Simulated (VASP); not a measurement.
Set up this calculation in VASP 6.6.1, as the native input.

- Task: single point
- Functional: PBEsol
- Potentials or basis: VASP PAW PBE potentials, release 64 (Se, In_d)
- Cutoff: 400 eV
- k mesh: 12 × 12 × 1
- Occupations: gaussian, width 0.03 eV
- Spin: no spin polarisation
- Dipole correction: yes
- Further INCAR settings: ALGO = Normal; EDIFF = 1e-06; NBANDS = 27; NELMDL = -8

The structure of InSe lies in POSCAR:

```
InSe
1.0
    4.0067207279      0.0000000000      0.0000000000
   -2.0033603640      3.4699219362      0.0000000000
    0.0000000000      0.0000000000     21.3361417224
Se In
2 2
Direct
    0.6666666667      0.3333333333      0.3749506403
    0.6666666667      0.3333333333      0.6250493597
    0.3333333333      0.6666666667      0.4347240223
    0.3333333333      0.6666666667      0.5652759777
```

One way to write it, as run:

INCAR

```
ALGO = Normal
DIPOL = 0.5 0.5 0.500
EDIFF = 1E-6
ENCUT = 400
GGA = PS
GGA_COMPAT = False
IDIPOL = 3
ISIF = 2
ISMEAR = 0
LASPH = True
LCHARG = False
LDIPOL = True
LREAL = False
LWAVE = False
NBANDS = 27
NELM = 120
NELMDL = -8
PREC = Accurate
SIGMA = 0.03
```

KPOINTS

```
k-points
0
Gamma
  12 12 1
```

Potentials or basis: VASP PAW PBE potentials, release 64 (Se, In_d).

Launch:

```console
$ cat potpaw_PBE.64/Se/POTCAR potpaw_PBE.64/In_d/POTCAR > POTCAR
$ mpirun -np 1 vasp_std > vasp.out
```

Results of the run:

```yaml
Largest_force: 0.089 eV/Å
Band_gap_on_the_k_mesh: 1.58 eV (least direct gap 1.66 eV)
```

Caveat: the PAW data sets were made with another functional, which shifts forces and pressure a little; spin-orbit coupling is left out, which moves the levels of the heavy elements.

It took 3 min on 1 thread of Intel(R) Xeon(R) Processor (Emerald Rapids), on a shared host, peak memory 0.37 GiB.
